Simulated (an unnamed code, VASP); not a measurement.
Si2W in VASP and in the unnamed code

```
Si W
1.0
    -1.61452    1.61452    3.93353
     1.61452   -1.61452    3.93353
     1.61452    1.61452   -3.93353
Si W
2 1
Cartesian
  0.0000 0.0000 2.6320
  0.0000 0.0000 5.2351
  0.0000 0.0000 0.0000
```

Alike in both runs: functional PBE; k mesh 18 × 18 × 18; occupations gaussian, width 0.05 eV; no spin polarisation.

The unnamed code relaxed the structure, and its values are those at the end. VASP's run is a single point on that final structure, the one shown.

|  | VASP | unnamed code |
| --- | --- | --- |
| version | VASP 6.6.1 | unnamed code |
| potentials or method | VASP PAW PBE potentials, release 64 (Si, W_sv) | scalar-relativistic, plane waves, PAW |
| plane-wave cutoff (eV) | 520 | 420 |
| valence electrons in the cell | 22 | 22 |

```tsv
	VASP	unnamed code	unnamed code less VASP
gap on the k mesh at the Fermi level (eV)	none	none	-
pressure (GPa)	0.1	0.0	-0.06
```

A gap of «none» marks a metal or a gap that the smearing closes.

Spin-orbit coupling is off throughout.

How long it took:

- unnamed code: 30 s of wall time on 1 thread of an AMD EPYC 9R45 (Zen 5), started by `dft run input.yaml --threads 1 --pin off --max-ram 2560MiB --backend cpu --events-out ev --progress --plain --runs-dir out`.

Each run was timed once on a host shared with other jobs, which can slow it. The unnamed code's time covers its whole relaxation, of 5 steps. The unnamed code was a development build.
